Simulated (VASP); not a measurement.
Zr: single point with PBEsol+D4

The system is Zr, a slab with vacuum.

```xyz
3
Lattice="3.1854 0.0000 0.0000 -1.5927 2.7587 0.0000 0.0000 0.0000 25.1913" Properties=species:S:1:pos:R:3 pbc="T T T"
Zr    0.0000    1.8391    7.0000
Zr    1.5927    0.9196    9.4006
Zr    0.0000    1.8391   11.9661
```

* Program: VASP 6.6.1
* Task: single point
* Functional: PBEsol
* Dispersion: D4
* Potentials or basis: VASP PAW PBE potentials, release 64 (Zr_sv)
* Cutoff: 400 eV
* k mesh: 12 × 12 × 1
* Occupations: methfessel-paxton, width 0.1 eV
* Spin: no spin polarisation

| Quantity | Value |
| --- | --- |
| Largest force | 0.475 eV/Å |
| Band gap on the k mesh | zero (bands 18 and 19 overlap by 1.18 eV) |
| Dispersion energy per atom | -0.079 eV |

Forces on the atoms (eV/Å):
```
Zr   0.000  0.000 -0.168
Zr   0.000  0.000  0.475
Zr   0.000  0.000 -0.307
```

Levels at points of the mesh, in eV from the Fermi level:
| k point | band 15 | band 16 | band 17 | band 18 | band 19 | band 20 | band 21 | band 22 |
| --- | --- | --- | --- | --- | --- | --- | --- | --- |
| (0.00, 0.00, 0.00) | -3.05 | -0.05 | 0.07 | 0.91 | 0.91 | 0.91 | 1.00 | 1.00 |
| (0.50, 0.00, 0.00) | -2.34 | -1.42 | -0.92 | 0.04 | 1.11 | 1.21 | 1.60 | 2.06 |

Wall time 4 min on 1 thread of Intel Xeon 8481C, with other jobs on the host, peak memory 0.31 GiB.

Caveat: the PAW data sets were made with another functional, which shifts forces and pressure a little.
